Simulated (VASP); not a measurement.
# B (Fm-3m) in VASP: a series of runs

Runs on B. Level: PBEsol. Tasks: single point.

Program: VASP 6.6.1. These are calculated values, not measurements. Logs are shortened: lines on timing, memory, paths and dates and some standing lists are left out, and cuts for length are marked.

**1. The cell of the first run**

The structure is cubic, space group Fm-3m (No. 225). The conventional cell has a = 2.865 Å, b = 2.865 Å, c = 2.865 Å, α = 90.00°, β = 90.00°, γ = 90.00°. Within 2.7 Å of B (site symmetry m-3m) lie 12 B at 2.03 Å.

**2. Single point, PBEsol**

Contents of INCAR:

```
  PREC = Accurate
  ENCUT = 500
  EDIFF = 1E-6
  ISMEAR = -1
  SIGMA = 0.08
  LREAL = F
  LASPH = T
  NELM = 120
  ALGO = Normal
  ISIF = 2
  LWAVE = F
  LCHARG = T
  GGA = PS
  LELF = T
  LVHAR = T
  NBANDS = 8
  GGA_COMPAT = F
```

Contents of KPOINTS:

```
Automatic mesh
0
Gamma
  16 16 16
```

Contents of POSCAR:

```
B
1.0
    0.0000000000      1.4324167111      1.4324167111
    1.4324167111      0.0000000000      1.4324167111
    1.4324167111      1.4324167111      0.0000000000
B
1
Direct
    0.0000000000      0.0000000000      0.0000000000
```

Potentials or basis: VASP PAW PBE potentials, release 64 (B).

The run is started by

```console
cat potpaw_PBE.64/B/POTCAR > POTCAR
mpirun -np 1 vasp_std > vasp.out
```

OUTCAR:

```text
PREC = Accurate
   ENCUT = 500
   EDIFF = 1E-6
   ISMEAR = -1
   LREAL = F
   LASPH = T
   NELM = 120
   ISIF = 2
   GGA = PS

 ion  position               nearest neighbor table
   1  0.000  0.000  0.000-

  LATTYP: Found a face centered cubic cell.
 ALAT       =     2.8648334222

  Lattice vectors:

 A1 = (   0.0000000000,   1.4324167111,   1.4324167111)
 A2 = (   1.4324167111,   0.0000000000,   1.4324167111)
 A3 = (   1.4324167111,   1.4324167111,   0.0000000000)

Analysis of symmetry for initial positions (statically):
=====================================================================
 Subroutine PRICEL returns:
 Original cell was already a primitive cell.

 Routine SETGRP: Setting up the symmetry group for a
 face centered cubic supercell.

 Subroutine GETGRP returns: Found 48 space group operations
 (whereof 48 operations were pure point group operations)
 out of a pool of 48 trial point group operations.

The static configuration has the point symmetry O_h .

Analysis of symmetry for dynamics (positions and initial velocities):
=====================================================================
 Subroutine PRICEL returns:
 Original cell was already a primitive cell.

 Routine SETGRP: Setting up the symmetry group for a
 face centered cubic supercell.

 Subroutine GETGRP returns: Found 48 space group operations
 (whereof 48 operations were pure point group operations)
 out of a pool of 48 trial point group operations.

The dynamic configuration has the point symmetry O_h .

 Subroutine INISYM returns: Found 48 space group operations
 (whereof 48 operations are pure point group operations),
 and found     1 'primitive' translations

----------------------------------------------------------------------------------------

                                     Primitive cell

  volume of cell :       5.8781

  direct lattice vectors                    reciprocal lattice vectors
     0.000000000  1.432416711  1.432416711    -0.349060435  0.349060435  0.349060435
     1.432416711  0.000000000  1.432416711     0.349060435 -0.349060435  0.349060435
     1.432416711  1.432416711  0.000000000     0.349060435  0.349060435 -0.349060435

  length of vectors
     2.025743140  2.025743140  2.025743140     0.604590408  0.604590408  0.604590408

  position of ions in fractional coordinates (direct lattice)
     0.000000000  0.000000000  0.000000000

[... 75 lines left out ...]
   EDIFF  = 0.1E-05   stopping-criterion for ELM
   LREAL  =      F    real-space projection
   EDIFFG = 0.1E-04   stopping-criterion for IOM
   NSW    =      0    number of steps for IOM
   IBRION =     -1    ionic relax: 0-MD 1-quasi-New 2-CG
   NFREE  =      0    steps in history (QN), initial steepest desc. (CG)
   ISIF   =      2    stress and relaxation
   ISYM   =      2    0-nonsym 1-usesym 2-fastsym
   POTIM  = 0.5000    time-step for ionic-motion
   TEBEG  =    0.0;   TEEND  =   0.0 temperature during run
   PSTRESS=    0.0 pullay stress
   NELECT =       3.0000    total number of electrons
   NUPDOWN=      -1.0000    fix difference up-down
   EMIN   =  10.00;   EMAX   =-10.00  energy-range for DOS
   EFERMI =   0.00;   METHOD = LEGACY
   ISMEAR =    -1;   SIGMA  =   0.08  broadening in eV -4-tet -1-fermi 0-gaus
   EFERMI_NEDOS =   21; number of points for ismear=-14 and -15
   IALGO  =     38    algorithm
   IMIX   =      4    mixing-type and parameters
     AMIX     =   0.40;   BMIX     =  1.00
     AMIX_MAG =   1.60;   BMIX_MAG =  1.00
  volume/ion in A,a.u.               =       5.88        39.67
  Fermi-wavevector in a.u.,A,eV,Ry     =   1.308286  2.472301 23.287882  1.711611
  Thomas-Fermi vector in A             =   2.438963
   LORBIT       =      0    0 simple, 1 ext, 2 COOP (PROOUT), +10 PAW based schemes
   GGA     = PS    functional components
   LHFCALC =     F    Hartree Fock is set to
   AEXX    =    0.0000 exact exchange contribution
   IVDW    =     0    specifies the selected vdW correction
   LEPSILON=     F    determine dielectric tensor
   LRPA    =     F    only Hartree local field effects (RPA)
 non-spin polarized calculation
  energy-cutoff  :      500.00
  volume of cell :        5.88
 maximum number of plane-waves:       169
   NGX =  7   NGY =  7   NGZ =  7

 number of electron       3.0000000 magnetization

 Free energy of the ion-electron system (eV)
  ---------------------------------------------------
  ext. energy  EPLUGINS =         0.00000000
  ---------------------------------------------------
  free energy    TOTEN  =        -5.75581611 eV

  energy without entropy =       -5.75105659  energy(sigma->0) =       -5.75343635

 E-fermi :  10.5829     XC(G=0): -13.0434

 val. band max:       10.5638431423   @ k =   0.5000   0.2500   0.1250
 cond. band min:      10.6006311436   @ k =   0.3750   0.0625   0.0000
 fundamental gap:      0.0367880014
 Fermi energy:        10.5829437490

 k-point     1 :       0.0000    0.0000    0.0000
  band No.  band energies     occupation
      1      -8.6362      2.00000
      2      26.6060      0.00000
      3      26.6060      0.00000
      4      26.6060      0.00000
      5      43.0997      0.00000
      6      43.0997      0.00000
      7      43.0997      0.00000
      8      46.8331      0.00000
[... 243 lines left out ...]
 k-point    24 :      -0.0625    0.0625    0.0000
  band No.  band energies     occupation
      1      -8.1813      2.00000
      2      25.0774      0.00000
      3      25.0783      0.00000
      4      26.6189      0.00000
      5      40.1224      0.00000
      6      43.6682      0.00000
      7      44.7844      0.00000
      8      50.9655      0.00000

 [... further k-points ...]

------------------------ aborting loop because EDIFF is reached ----------------------------------------

  FORCE on cell =-STRESS in cart. coord.  units (eV):
  Direction    XX          YY          ZZ          XY          YZ          ZX
  --------------------------------------------------------------------------------------
  -------------------------------------------------------------------------------------
  Total       -0.0930772     -0.0930772     -0.0930772      0.0000000      0.0000000      0.0000000
  in kB      -25.3697145    -25.3697145    -25.3697145      0.0000000      0.0000000      0.0000000
  external PRESSURE =     -25.3697145 kB  Pullay stress =       0.0000000 kB

 VOLUME and BASIS-vectors are now :
 -----------------------------------------------------------------------------
  energy-cutoff  :      500.00
  volume of cell :        5.88
      direct lattice vectors                 reciprocal lattice vectors
     0.000000000  1.432416711  1.432416711    -0.349060435  0.349060435  0.349060435
     1.432416711  0.000000000  1.432416711     0.349060435 -0.349060435  0.349060435
     1.432416711  1.432416711  0.000000000     0.349060435  0.349060435 -0.349060435

 POSITION                                       TOTAL-FORCE (eV/Angst)
 -----------------------------------------------------------------------------------
      0.00000      0.00000      0.00000        -0.000000     -0.000000      0.000000
 -----------------------------------------------------------------------------------
    total drift:                                0.000000     -0.000000     -0.000000

  FREE ENERGIE OF THE ION-ELECTRON SYSTEM (eV)
  ---------------------------------------------------
  free  energy   TOTEN  =        -5.7558161103 eV

  energy  without entropy=       -5.7510565867  energy(sigma->0) =       -5.75343635
```

stdout:

```text
POSCAR found type information on POSCAR B
 POSCAR found :  1 types and       1 ions
 scaLAPACK will be used
 -----------------------------------------------------------------------------
|                                                                             |
|                                                                             |
|     You enforced a specific xc type in the INCAR file but a different       |
|     I HOPE YOU KNOW WHAT YOU ARE DOING!                                     |
|                                                                             |
 -----------------------------------------------------------------------------

 LDA part: xc-table for (Slater+PW92), standard interpolation
 POSCAR, INCAR and KPOINTS ok, starting setup
 FFT: planning ... GRIDC
 FFT: planning ... GRID_SOFT
 FFT: planning ... GRID
 WAVECAR not read
 entering main loop
```

Wall time 5.8 s (1 thread of Intel Xeon 8259CL, shared host); peak memory 0.11 GiB.

Results:

* Free energy: -5.7558 eV
* Pressure: -2.5 GPa

Levels at points of the mesh, in eV from the Fermi level:
```
           k point  band 1  band 2  band 3  band 4  band 5
(0.00, 0.00, 0.00)  -19.22   16.02   16.02   16.02   32.52
(0.50, 0.00, 0.00)  -10.06   -5.64   13.07   13.07   29.26
(0.50, 0.50, 0.00)   -7.24   -0.27    6.10    6.10   16.01
```

Caveat: the PAW data sets were made with another functional, which shifts forces and pressure a little.

**3. Single point, PBEsol**

Contents of INCAR:

```
SYSTEM = B
PREC = Accurate
ENCUT = 500
EDIFF = 1E-6
ISMEAR = -1
SIGMA = 0.08
LREAL = .False.
LASPH = .True.
NELM = 120
ALGO = Normal
ISIF = 2
LWAVE = .False.
LCHARG = .False.
GGA = PS
NBANDS = 8
GGA_COMPAT = .False.
```

Contents of KPOINTS:

```
regular mesh
0
Gamma
  16 16 16
  0 0 0
```

POSCAR is that of step 2.

Potentials or basis: VASP PAW PBE potentials, release 64 (B).

The run is started by

```console
cat potpaw_PBE.64/B/POTCAR > POTCAR
mpirun -np 1 vasp_std > vasp.out
```

It took 5.4 s on 1 thread of Intel Xeon 8259CL, shared host; peak memory 0.11 GiB.

The run converged. Its results:

| Quantity | Value |
| --- | --- |
| Free energy | -5.7558 eV |
| Pressure | -2.5 GPa |

Levels at points of the mesh, in eV from the Fermi level:
| k point | band 1 | band 2 | band 3 | band 4 | band 5 | band 6 |
| --- | --- | --- | --- | --- | --- | --- |
| (0.00, 0.00, 0.00) | -19.22 | 16.02 | 16.02 | 16.02 | 32.52 | 32.52 |
| (0.50, 0.00, 0.00) | -10.06 | -5.64 | 13.07 | 13.07 | 29.26 | 29.26 |
| (0.50, 0.50, 0.00) | -7.24 | -0.27 | 6.10 | 6.10 | 16.01 | 20.31 |

Caveat: the PAW data sets were made with another functional, which shifts forces and pressure a little.
